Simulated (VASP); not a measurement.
# Cr (Fm-3m) in VASP: notebook, part 2 of 2

VASP 6.6.1. The steps go on from the part before.

**5. Single point, PBE (volume scaled by 1.08)**

The input, INCAR:

```
SYSTEM = Cr
PREC = Accurate ; ENCUT = 520
EDIFF = 1E-6 ; ISMEAR = -1
SIGMA = 0.1 ; LREAL = .FALSE.
LASPH = .TRUE. ; NELM = 80
ALGO = Normal ; ISIF = 2
LWAVE = .FALSE. ; LCHARG = .FALSE.
GGA = PE ; NBANDS = 12
```

The input, KPOINTS:

```
Automatic mesh
0
G
  17 17 17
  0 0 0
```

The input, POSCAR:

```
Cr
1.0
    0.0000000000      1.8593331485      1.8593331485
    1.8593331485      0.0000000000      1.8593331485
    1.8593331485      1.8593331485      0.0000000000
Cr
1
Direct
    0.0000000000      0.0000000000      0.0000000000
```

Potentials or basis: VASP PAW PBE potentials, release 64 (Cr_pv).

Started as:

```
cat potpaw_PBE.64/Cr_pv/POTCAR > POTCAR
mpirun -np 1 vasp_std > vasp.out
```

OUTCAR:

```text
SYSTEM = Cr
   PREC = Accurate
   ENCUT = 520
   EDIFF = 1E-6
   ISMEAR = -1
   LREAL = .FALSE.
   LASPH = .TRUE.
   NELM = 80
   ISIF = 2
   GGA = PE

 ion  position               nearest neighbor table
   1  0.000  0.000  0.000-

  LATTYP: Found a face centered cubic cell.
 ALAT       =     3.7186662970

  Lattice vectors:

 A1 = (   0.0000000000,   1.8593331485,   1.8593331485)
 A2 = (   1.8593331485,   0.0000000000,   1.8593331485)
 A3 = (   1.8593331485,   1.8593331485,   0.0000000000)

Analysis of symmetry for initial positions (statically):
=====================================================================
 Subroutine PRICEL returns:
 Original cell was already a primitive cell.

 Routine SETGRP: Setting up the symmetry group for a
 face centered cubic supercell.

 Subroutine GETGRP returns: Found 48 space group operations
 (whereof 48 operations were pure point group operations)
 out of a pool of 48 trial point group operations.

The static configuration has the point symmetry O_h .

Analysis of symmetry for dynamics (positions and initial velocities):
=====================================================================
 Subroutine PRICEL returns:
 Original cell was already a primitive cell.

 Routine SETGRP: Setting up the symmetry group for a
 face centered cubic supercell.

 Subroutine GETGRP returns: Found 48 space group operations
 (whereof 48 operations were pure point group operations)
 out of a pool of 48 trial point group operations.

The dynamic configuration has the point symmetry O_h .

 Subroutine INISYM returns: Found 48 space group operations
 (whereof 48 operations are pure point group operations),
 and found     1 'primitive' translations

----------------------------------------------------------------------------------------

                                     Primitive cell

[... 112 lines left out ...]
   LORBIT       =      0    0 simple, 1 ext, 2 COOP (PROOUT), +10 PAW based schemes
   GGA     = PE    functional components
   LHFCALC =     F    Hartree Fock is set to
   AEXX    =    0.0000 exact exchange contribution
   IVDW    =     0    specifies the selected vdW correction
   LEPSILON=     F    determine dielectric tensor
   LRPA    =     F    only Hartree local field effects (RPA)
 non-spin polarized calculation
  energy-cutoff  :      520.00
  volume of cell :       12.86
 maximum number of plane-waves:       357
   NGX =  9   NGY =  9   NGZ =  9

 number of electron      11.9999990 magnetization

 Free energy of the ion-electron system (eV)
  ---------------------------------------------------
  ext. energy  EPLUGINS =         0.00000000
  ---------------------------------------------------
  free energy    TOTEN  =        -9.10147581 eV

  energy without entropy =       -9.03706739  energy(sigma->0) =       -9.06927160

 E-fermi :   9.3084     XC(G=0): -13.0506

 val. band max:        9.2941393189   @ k =  -0.4706   0.1176   0.0588
 cond. band min:       9.3134664739   @ k =  -0.3529   0.1765   0.0588
 fundamental gap:      0.0193271550
 Fermi energy:         9.3083777299

 k-point     1 :       0.0000    0.0000    0.0000
  band No.  band energies     occupation
      1     -33.2056      2.00000
      2     -33.2056      2.00000
      3     -33.2056      2.00000
      4       2.0671      2.00000
      5       8.9210      1.95930
      6       8.9210      1.95930
      7       8.9210      1.95930
      8      10.4883      0.00002
      9      10.4883      0.00002
     10      16.7364      0.00000
     11      28.5819      0.00000
     12      33.7081      0.00000
[... 331 lines left out ...]
 k-point    24 :      -0.1176    0.0588    0.0000
  band No.  band energies     occupation
      1     -33.3316      2.00000
      2     -33.2379      2.00000
      3     -33.2163      2.00000
      4       2.8706      2.00000
      5       8.5722      1.99873
      6       9.1510      1.65662
      7       9.1513      1.65578
      8      10.2531      0.00016
      9      10.5384      0.00001
     10      16.7362      0.00000
     11      28.0892      0.00000
     12      29.8161      0.00000

 [... further k-points ...]

------------------------ aborting loop because EDIFF is reached ----------------------------------------

  FORCE on cell =-STRESS in cart. coord.  units (eV):
  Direction    XX          YY          ZZ          XY          YZ          ZX
  --------------------------------------------------------------------------------------
  -------------------------------------------------------------------------------------
  Total       -1.2699475     -1.2699475     -1.2699475     -0.0000000      0.0000000      0.0000000
  in kB     -158.2685905   -158.2685905   -158.2685905     -0.0000000      0.0000000      0.0000000
  external PRESSURE =    -158.2685905 kB  Pullay stress =       0.0000000 kB

 VOLUME and BASIS-vectors are now :
 -----------------------------------------------------------------------------
  energy-cutoff  :      520.00
  volume of cell :       12.86
      direct lattice vectors                 reciprocal lattice vectors
     0.000000000  1.859333148  1.859333148    -0.268913616  0.268913616  0.268913616
     1.859333148  0.000000000  1.859333148     0.268913616 -0.268913616  0.268913616
     1.859333148  1.859333148  0.000000000     0.268913616  0.268913616 -0.268913616

 POSITION                                       TOTAL-FORCE (eV/Angst)
 -----------------------------------------------------------------------------------
      0.00000      0.00000      0.00000         0.000000      0.000000      0.000000
 -----------------------------------------------------------------------------------
    total drift:                                0.000000      0.000000      0.000000

  FREE ENERGIE OF THE ION-ELECTRON SYSTEM (eV)
  ---------------------------------------------------
  free  energy   TOTEN  =        -9.1014758147 eV

  energy  without entropy=       -9.0370673883  energy(sigma->0) =       -9.06927160
```

OSZICAR:

```text
N       E                     dE             d eps       ncg     rms          rms(c)
DAV:   1     0.819886260418E+02    0.81989E+02   -0.71051E+03  3968   0.117E+03
DAV:   2    -0.947441963041E+01   -0.91463E+02   -0.88305E+02  4036   0.296E+02
DAV:   3    -0.108229317144E+02   -0.13485E+01   -0.13364E+01  4528   0.426E+01
DAV:   4    -0.108305526465E+02   -0.76209E-02   -0.76195E-02  4328   0.324E+00
DAV:   5    -0.108306489721E+02   -0.96326E-04   -0.96325E-04  4416   0.336E-01    0.114E+01
DAV:   6    -0.914314316502E+01    0.16875E+01   -0.48397E+00  4156   0.375E+01    0.217E+00
DAV:   7    -0.911190551104E+01    0.31238E-01   -0.15843E-01  4088   0.604E+00    0.993E-01
DAV:   8    -0.910210191655E+01    0.98036E-02   -0.55395E-03  4412   0.106E+00    0.234E-01
DAV:   9    -0.910147700250E+01    0.62491E-03   -0.16746E-03  4084   0.683E-01    0.410E-02
DAV:  10    -0.910147990536E+01   -0.29029E-05   -0.28172E-05  4412   0.635E-02    0.616E-03
DAV:  11    -0.910147585619E+01    0.40492E-05   -0.14123E-06  3124   0.196E-02    0.119E-03
DAV:  12    -0.910147581472E+01    0.41465E-07   -0.23134E-08  2008   0.204E-03
   1 F= -.91014758E+01 E0= -.90692716E+01  d E =-.644084E-01
```

stdout:

```text
POSCAR found type information on POSCAR Cr
 POSCAR found :  1 types and       1 ions
 scaLAPACK will be used
 LDA part: xc-table for (Slater+PW92), standard interpolation
 POSCAR, INCAR and KPOINTS ok, starting setup
 FFT: planning ... GRIDC
 FFT: planning ... GRID_SOFT
 FFT: planning ... GRID
 WAVECAR not read
 entering main loop
```

Wall time 19 s (1 thread of Intel Xeon 6975P-C, shared host); peak memory 0.14 GiB.

Results:

| Quantity | Value |
| --- | --- |
| Free energy | -9.1015 eV |
| Pressure | -15.8 GPa |
| Band gap on the k mesh | zero (band 6 reaches 11.52 eV, above the bottom of band 7 at 8.92 eV) |

Levels at points of the mesh, in eV from the Fermi level:
| k point | band 4 | band 5 | band 6 | band 7 | band 8 | band 9 |
| --- | --- | --- | --- | --- | --- | --- |
| (0.00, 0.00, 0.00) | -7.24 | -0.39 | -0.39 | -0.39 | 1.18 | 1.18 |

Caveat: the run has no spin polarisation.

**6. The runs side by side**

```csv
cell,gap on the mesh (eV),pressure (GPa)
"a = 2.528 Å, angles 60.0°, 1 atom",none,9.9
"a = 2.563 Å, angles 60.0°, 1 atom",none,-0.5
"a = 2.597 Å, angles 60.0°, 1 atom",none,-9.0
"a = 2.629 Å, angles 60.0°, 1 atom",none,-15.8
```

Alike in all rows: task single point; level PBE; potentials or basis VASP PAW PBE potentials, release 64 (Cr_pv); no spin polarisation; k mesh 17 × 17 × 17; cutoff (eV) 520; smearing fermi-dirac 0.1 eV.

Caveats: the run has no spin polarisation.

Absolute energies hang on the potentials; compare differences alone.
